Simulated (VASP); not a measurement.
Wanted: the native input for a VASP 6.6.1 run.

* Task: single point
* Functional: LDA
* Potentials or basis: VASP PAW LDA potentials, release 64 (S, Ta_pv)
* Cutoff: 400 eV
* k mesh: 12 × 12 × 1
* Occupations: gaussian, width 0.04 eV
* Spin: no spin polarisation
* Dipole correction: yes
* Further INCAR settings: ALGO = Normal; EDIFF = 1e-06; NBANDS = 18; NELMDL = -8

The structure of TaS2 lies in POSCAR:

```
TaS2
1.0
    3.2464961675      0.0000000000      0.0000000000
   -1.6232480837      2.8115481543      0.0000000000
    0.0000000000      0.0000000000     25.7000000000
S Ta
2 1
Direct
    0.6666666667      0.3333333333      0.2994243141
    0.6666666667      0.3333333333      0.4207451009
    0.3333333333      0.6666666667      0.3600862133
```

The input as run:

INCAR

```
SYSTEM = TaS2
PREC = Accurate
ENCUT = 400
EDIFF = 1E-6
ISMEAR = 0
SIGMA = 0.04
LREAL = .False.
LASPH = .True.
NELM = 120
ALGO = Normal
ISIF = 2
LWAVE = .False.
LCHARG = .False.
LDIPOL = .True.
IDIPOL = 3
DIPOL = 0.5 0.5 0.360
NBANDS = 18
GGA_COMPAT = .False.
NELMDL = -8
```

KPOINTS

```
regular mesh
0
Gamma
  12 12 1
  0 0 0
```

Potentials or basis: VASP PAW LDA potentials, release 64 (S, Ta_pv).

Command:

```console
$ cat potpaw_LDA.64/S/POTCAR potpaw_LDA.64/Ta_pv/POTCAR > POTCAR
$ mpirun -np 1 vasp_std > vasp.out
```

Results of the run:

```
Largest force          : 0.035 eV/Å
Band gap on the k mesh : zero (an odd number of electrons rules out a gap without spin polarisation)
```

Caveat: spin-orbit coupling is left out, which moves the levels of the heavy elements; an odd number of electrons without spin polarisation forces a metal; a magnetic or distorted state may lie lower.

Run time: 100 s on 1 thread of Intel Xeon 8481C, on a shared host, peak memory 0.26 GiB.
